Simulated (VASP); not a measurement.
# Au3Cl2 (P-3m1) in VASP: notebook, part 2 of 2

VASP 6.6.1. Earlier steps stand in the parts before.

### 4 Relaxation of cell and atoms, PBE

This run uses another cell than the first one, of 23.45 Å³/atom.

Input file INCAR:

```
SYSTEM = Au3Cl2
ALGO = Normal ; EDIFF = 1E-6
EDIFFG = -0.01 ; ENCUT = 600
GGA = PE ; IBRION = 2
ISIF = 3 ; ISMEAR = 0
LASPH = .TRUE. ; LCHARG = .FALSE.
LREAL = .FALSE. ; LWAVE = .FALSE.
NELM = 100 ; NSW = 100
PREC = Accurate ; SIGMA = 0.1
```

Input file KPOINTS:

```
k-points
0
G
  12 12 4
  0 0 0
```

Input file POSCAR:

```
Au3Cl2
1.0
    3.8101550768      0.0000000000      0.0000000000
   -1.9050775384      3.2996910889      0.0000000000
    0.0000000000      0.0000000000      9.3244564808
Au Cl
3 2
Direct
    0.0000000000      0.0000000000      0.0000000000
    0.3333333333      0.6666666667      0.8298731276
    0.6666666667      0.3333333333      0.1701268724
    0.3333333333      0.6666666667      0.3254364664
    0.6666666667      0.3333333333      0.6745635336
```

Potentials or basis: VASP PAW PBE potentials, release 64 (Au, Cl).

On the command line:

```bash
$ cat potpaw_PBE.64/Au/POTCAR potpaw_PBE.64/Cl/POTCAR > POTCAR
$ mpirun -np 1 vasp_std > vasp.out
```

OUTCAR:

```text
SYSTEM = Au3Cl2
   EDIFF = 1E-6
   EDIFFG = -0.01
   ENCUT = 600
   GGA = PE
   IBRION = 2
   ISIF = 3
   ISMEAR = 0
   LASPH = .TRUE.
   LREAL = .FALSE.
   NELM = 100
   NSW = 100
   PREC = Accurate

 ion  position               nearest neighbor table
   1  0.000  0.000  0.000-   2 2.71   3 2.71   3 2.71   2 2.71   3 2.71   2 2.71
   2  0.333  0.667  0.830-   5 2.63   5 2.63   5 2.63   1 2.71   1 2.71   1 2.71
   3  0.667  0.333  0.170-   4 2.63   4 2.63   4 2.63   1 2.71   1 2.71   1 2.71
   4  0.333  0.667  0.325-   3 2.63   3 2.63   3 2.63
   5  0.667  0.333  0.675-   2 2.63   2 2.63   2 2.63

  LATTYP: Found a hexagonal cell.
 ALAT       =     3.8101550768
 C/A-ratio  =     2.4472642958

  Lattice vectors:

 A1 = (   3.8101550768,   0.0000000000,   0.0000000000)
 A2 = (  -1.9050775384,   3.2996910889,   0.0000000000)
 A3 = (   0.0000000000,   0.0000000000,   9.3244564808)

Analysis of symmetry for initial positions (statically):
=====================================================================
 Subroutine PRICEL returns:
 Original cell was already a primitive cell.

 Routine SETGRP: Setting up the symmetry group for a
 hexagonal supercell.

 Subroutine GETGRP returns: Found 12 space group operations
 (whereof 12 operations were pure point group operations)
 out of a pool of 24 trial point group operations.

The static configuration has the point symmetry D_3d.

Analysis of symmetry for dynamics (positions and initial velocities):
=====================================================================
 Subroutine PRICEL returns:
 Original cell was already a primitive cell.

 Routine SETGRP: Setting up the symmetry group for a
 hexagonal supercell.

 Subroutine GETGRP returns: Found 12 space group operations
 (whereof 12 operations were pure point group operations)
 out of a pool of 24 trial point group operations.
[... 147 lines left out ...]

 number of electron      46.9999998 magnetization

 Free energy of the ion-electron system (eV)
  ---------------------------------------------------
  ext. energy  EPLUGINS =         0.00000000
  ---------------------------------------------------
  free energy    TOTEN  =       -13.50454304 eV

  energy without entropy =      -13.48574168  energy(sigma->0) =      -13.49514236

------------------------ aborting loop because EDIFF is reached ----------------------------------------

  FORCE on cell =-STRESS in cart. coord.  units (eV):
  Direction    XX          YY          ZZ          XY          YZ          ZX
  --------------------------------------------------------------------------------------
  -------------------------------------------------------------------------------------
  Total       -0.1580325     -0.1580325      0.1734937     -0.0000000     -0.0000000      0.0000000
  in kB       -2.1598203     -2.1598203      2.3711275     -0.0000000     -0.0000000      0.0000000
  external PRESSURE =      -0.6495043 kB  Pullay stress =       0.0000000 kB
[... 98 lines left out ...]
  FREE ENERGIE OF THE ION-ELECTRON SYSTEM (eV)
  ---------------------------------------------------
  free  energy   TOTEN  =       -13.5060825852 eV

  energy  without entropy=      -13.4875515799  energy(sigma->0) =      -13.49681708

[... ionic steps 4 to 26 ...]

--------------------------------------- Ionic step       27  -------------------------------------------

 number of electron      47.0000003 magnetization

------------------------ aborting loop because EDIFF is reached ----------------------------------------
[... 73 lines left out ...]
--------------------------------------- Ionic step       29  -------------------------------------------

 number of electron      47.0000003 magnetization

 Free energy of the ion-electron system (eV)
  ---------------------------------------------------
  ext. energy  EPLUGINS =         0.00000000
  ---------------------------------------------------
  free energy    TOTEN  =       -13.51122797 eV

  energy without entropy =      -13.49345283  energy(sigma->0) =      -13.50234040

 E-fermi :   3.2442     XC(G=0):  -9.5150

 val. band max:        3.2348961025   @ k =  -0.0833   0.4167   0.2500
 cond. band min:       3.2539333386   @ k =   0.3333   0.0833   0.2500
 fundamental gap:      0.0190372361
 Fermi energy:         3.2441879163

 k-point     1 :       0.0000    0.0000    0.0000
  band No.  band energies     occupation
      1     -11.7162      2.00000
      2     -11.6532      2.00000
      3      -3.4777      2.00000
      4      -2.1889      2.00000
      5      -2.1889      2.00000
      6      -1.7862      2.00000
[... 733 lines left out ...]
     27       9.5229      0.00000
     28      10.3349      0.00000

 [... further k-points ...]

------------------------ aborting loop because EDIFF is reached ----------------------------------------

  FORCE on cell =-STRESS in cart. coord.  units (eV):
  Direction    XX          YY          ZZ          XY          YZ          ZX
  --------------------------------------------------------------------------------------
  -------------------------------------------------------------------------------------
  Total       -0.0496974     -0.0496974      0.0460007      0.0000000     -0.0000000     -0.0000000
  in kB       -0.6581001     -0.6581001      0.6091473      0.0000000     -0.0000000     -0.0000000
  external PRESSURE =      -0.2356843 kB  Pullay stress =       0.0000000 kB
[... 20 lines left out ...]
  FREE ENERGIE OF THE ION-ELECTRON SYSTEM (eV)
  ---------------------------------------------------
  free  energy   TOTEN  =       -13.5112279722 eV

  energy  without entropy=      -13.4934528273  energy(sigma->0) =      -13.50234040

 reached required accuracy - stopping structural energy minimisation
```

OSZICAR:

```text
N       E                     dE             d eps       ncg     rms          rms(c)
DAV:   1     0.344162544935E+03    0.34416E+03   -0.24455E+04  3872   0.169E+03
DAV:   2     0.470416799567E+01   -0.33946E+03   -0.32606E+03  4676   0.329E+02
DAV:   3    -0.149085853691E+02   -0.19613E+02   -0.19245E+02  4360   0.758E+01
[... 241 lines left out ...]
DAV:   1    -0.135112641565E+02   -0.36407E-04   -0.75665E-03  3864   0.471E-01    0.556E-02
DAV:   2    -0.135112335365E+02    0.30620E-04   -0.30212E-04  3908   0.126E-01    0.187E-02
DAV:   3    -0.135112304944E+02    0.30421E-05   -0.83497E-06  4260   0.191E-02    0.138E-02
DAV:   4    -0.135112283904E+02    0.21040E-05   -0.54960E-06  4108   0.117E-02    0.606E-03
DAV:   5    -0.135112279722E+02    0.41822E-06   -0.56283E-07  1988   0.503E-03
  29 F= -.13511228E+02 E0= -.13502340E+02  d E =-.300692E-03
```

Wall time 60 min (1 thread of Oxide Virtual Turin-like, shared host); peak memory 0.41 GiB.

Results:

```
Free energy                           : -13.5112 eV
Relaxed volume                        : 24.20 Å³/atom
Relaxed cell                          : a = 3.791 Å, b = 3.791 Å, c = 9.722 Å, α = 90.00°, β = 90.00°, γ = 120.00°
Space group after relaxing (to 0.1 Å) : P-3m1 (No. 164)
Energy gained by relaxing             : 1.3 meV/atom
Ionic steps                           : 29
Pressure after relaxing               : 0.0 GPa
Largest force after relaxing          : 0.009 eV/Å
Band gap on the k mesh                : zero (an odd number of electrons rules out a gap without spin polarisation)
```

Forces in eV/Å, atoms in the order of the input:
```
Au   0.000  0.000  0.000
Au   0.000  0.000 -0.009
Au   0.000  0.000  0.009
Cl   0.000  0.000 -0.002
Cl   0.000  0.000  0.002
```

Stress tensor (GPa, compression positive):
```
-0.07  0.00  0.00
 0.00 -0.07  0.00
 0.00  0.00  0.06
```

The path:
```
step  energy change (eV)  largest force (eV/Å)  pressure (GPa)  volume (Å³)
   1              0.0000                0.0258           -0.06       117.23
   2             -0.0007                0.0120            0.05       117.07
   3             -0.0015                0.0291            0.38       116.64
   4             -0.0018                0.0267            0.34       116.70
   5             -0.0026                0.0299            0.25       116.86
   6             -0.0033                0.0563            0.07       117.20
   7             -0.0033                0.0641            0.01       117.29
   8             -0.0035                0.0542            0.00       117.32
   9             -0.0038                0.0240           -0.02       117.41
  10             -0.0036                0.0626           -0.06       117.58
  11             -0.0038                0.0372           -0.03       117.47
  12             -0.0039                0.0320            0.04       117.42
  13             -0.0040                0.0274            0.09       117.39
  14             -0.0040                0.0180            0.21       117.31
  15             -0.0040                0.0223            0.13       117.35
  16             -0.0041                0.0225            0.13       117.39
  17             -0.0043                0.0198            0.12       117.51
  18             -0.0046                0.0172            0.08       117.76
  19             -0.0052                0.0129            0.02       118.26
  20             -0.0059                0.0350           -0.08       119.27
  21             -0.0054                0.0811           -0.28       121.30
  22             -0.0060                0.0509           -0.16       119.95
  23             -0.0061                0.0475           -0.11       120.02
  24             -0.0064                0.0373            0.00       120.23
  25             -0.0062                0.0457            0.23       120.65
  26             -0.0064                0.0309            0.07       120.36
  27             -0.0065                0.0225            0.06       120.51
  28             -0.0067                0.0067           -0.02       120.95
  29             -0.0067                0.0087           -0.02       120.99
```

Final structure:
```cif
data_structure
_symmetry_space_group_name_H-M 'P 1'
_symmetry_Int_Tables_number 1
_cell_length_a 3.7909
_cell_length_b 3.7909
_cell_length_c 9.7217
_cell_angle_alpha 90.000
_cell_angle_beta 90.000
_cell_angle_gamma 120.000
_cell_volume 120.99
loop_
_atom_site_label
_atom_site_type_symbol
_atom_site_fract_x
_atom_site_fract_y
_atom_site_fract_z
_atom_site_occupancy
Au1 Au 0.00000 0.00000 0.00000 1
Au2 Au 0.33333 0.66667 0.83535 1
Au3 Au 0.66667 0.33333 0.16465 1
Cl1 Cl 0.33333 0.66667 0.31477 1
Cl2 Cl 0.66667 0.33333 0.68523 1
```

Caveat: spin-orbit coupling is left out, which moves the levels of the heavy elements; this functional lacks dispersion, which binds layers or chains, so the pressure and a relaxed spacing across them are unreliable.

### 5 Summary

```tsv
task	cell	k mesh	cutoff (eV)	gap on the mesh (eV)	pressure (GPa)	relaxed volume (Å³/atom)	largest force (eV/Å)
single point	a = 3.782, b = 3.782, c = 9.889 Å, angles 90.0, 90.0, 120.0°, 5 atoms, atomic positions A	12 × 12 × 4	520	none	-0.2	-	0.02
relaxation of cell and atoms	relaxed from a = 4.267, b = 4.267, c = 6.638 Å, angles 90.0, 90.0, 120.0°, 5 atoms, atomic positions B	6 × 6 × 4	600	none	0.0	20.56	0.04
relaxation of cell and atoms	relaxed from a = 3.810, b = 3.810, c = 9.324 Å, angles 90.0, 90.0, 120.0°, 5 atoms, atomic positions C	12 × 12 × 4	600	none	0.0	24.20	0.01
```

Alike in all rows: level PBE; potentials or basis VASP PAW PBE potentials, release 64 (Au, Cl); no spin polarisation; smearing gaussian 0.1 eV.

Caveats: spin-orbit coupling is left out, which moves the levels of the heavy elements; this functional lacks dispersion, which binds layers or chains, so the pressure and a relaxed spacing across them are unreliable (at least some runs); a cell axis changed by over 15 % at a fixed basis, so the end point is rough (at least some runs).

Absolute energies hang on the potentials; compare differences alone.

The gap in the log of VASP goes by the Fermi energy; the results here count the filled bands.